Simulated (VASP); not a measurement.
## Mg3ZrN2: relaxation of cell and atoms with PBE

Crystal: Mg3ZrN2.

```
Mg Zr N
1.0
     5.48356    0.00000    0.00000
    -2.74178    4.74890    0.00000
     0.00000    0.00000    3.10447
Mg Zr N
3 1 2
Direct
  0.50000 0.00000 0.00000
  0.00000 0.50000 0.00000
  0.50000 0.50000 0.00000
  0.00000 0.00000 0.50000
  0.66667 0.33333 0.50000
  0.33333 0.66667 0.50000
```

The cell was generated, and may not be a known phase.

- Program: VASP 6.6.1
- Task: relaxation of cell and atoms
- Functional: PBE
- Potentials or basis: VASP PAW PBE potentials, release 64 (Mg, Zr_sv, N)
- Cutoff: 600 eV
- k mesh: 12 × 12 × 12
- Occupations: gaussian, width 0.1 eV
- Spin: no spin polarisation
- Dipole correction: no
- Further INCAR settings: ALGO = Normal; EDIFF = 1e-07; IBRION = 2; EDIFFG = -0.01; NSW = 100; ISIF = 3

| Quantity | Value |
| --- | --- |
| Relaxed volume | 13.36 Å³/atom |
| Relaxed cell | a = 5.459 Å, b = 5.459 Å, c = 3.106 Å, α = 90.00°, β = 90.00°, γ = 120.00° |
| Space group after relaxing (to 0.1 Å) | P6/mmm (No. 191) |
| Energy gained by relaxing | 0.4 meV/atom |
| Ionic steps | 4 |
| Pressure after relaxing | 0.0 GPa |
| Band gap on the k mesh | zero (bands 14 and 15 overlap by 1.03 eV) |

Stress tensor (GPa, compression positive):
```
-0.01  0.00  0.00
 0.00 -0.01  0.00
 0.00  0.00  0.10
```

Step by step:
| step | energy change (eV) | largest force (eV/Å) | pressure (GPa) | volume (Å³) |
| --- | --- | --- | --- | --- |
| 1 | 0.0000 | 0.0000 | -0.74 | 80.84 |
| 2 | -0.0019 | 0.0000 | 0.13 | 80.11 |
| 3 | -0.0019 | 0.0000 | 0.11 | 80.14 |
| 4 | -0.0022 | 0.0000 | 0.03 | 80.14 |

Final structure:
```cif
data_structure
_symmetry_space_group_name_H-M 'P 1'
_symmetry_Int_Tables_number 1
_cell_length_a 5.4586
_cell_length_b 5.4586
_cell_length_c 3.1059
_cell_angle_alpha 90.000
_cell_angle_beta 90.000
_cell_angle_gamma 120.000
_cell_volume 80.14
loop_
_atom_site_label
_atom_site_type_symbol
_atom_site_fract_x
_atom_site_fract_y
_atom_site_fract_z
_atom_site_occupancy
Mg1 Mg 0.50000 0.00000 0.00000 1
Mg2 Mg 0.00000 0.50000 0.00000 1
Mg3 Mg 0.50000 0.50000 0.00000 1
Zr1 Zr 0.00000 0.00000 0.50000 1
N1 N 0.66667 0.33333 0.50000 1
N2 N 0.33333 0.66667 0.50000 1
```

Levels at points of the mesh, in eV from the Fermi level:
| k point | band 11 | band 12 | band 13 | band 14 | band 15 | band 16 | band 17 | band 18 |
| --- | --- | --- | --- | --- | --- | --- | --- | --- |
| (0.00, 0.00, 0.00) | -3.12 | -1.81 | -1.55 | 0.07 | 1.70 | 1.70 | 2.60 | 2.62 |
| (0.50, 0.00, 0.00) | -1.84 | -1.78 | -1.64 | -0.20 | 1.03 | 1.25 | 1.72 | 2.60 |
| (0.00, 0.00, 0.50) | -2.09 | -2.09 | -1.77 | -1.77 | 1.11 | 1.41 | 2.28 | 2.28 |
| (0.50, 0.00, 0.50) | -2.21 | -2.02 | -2.01 | -0.92 | -0.12 | 0.94 | 1.79 | 2.82 |

Run time: 14 min on 1 thread of Oxide Virtual Turin-like Processor (shared host), peak memory 0.42 GiB.
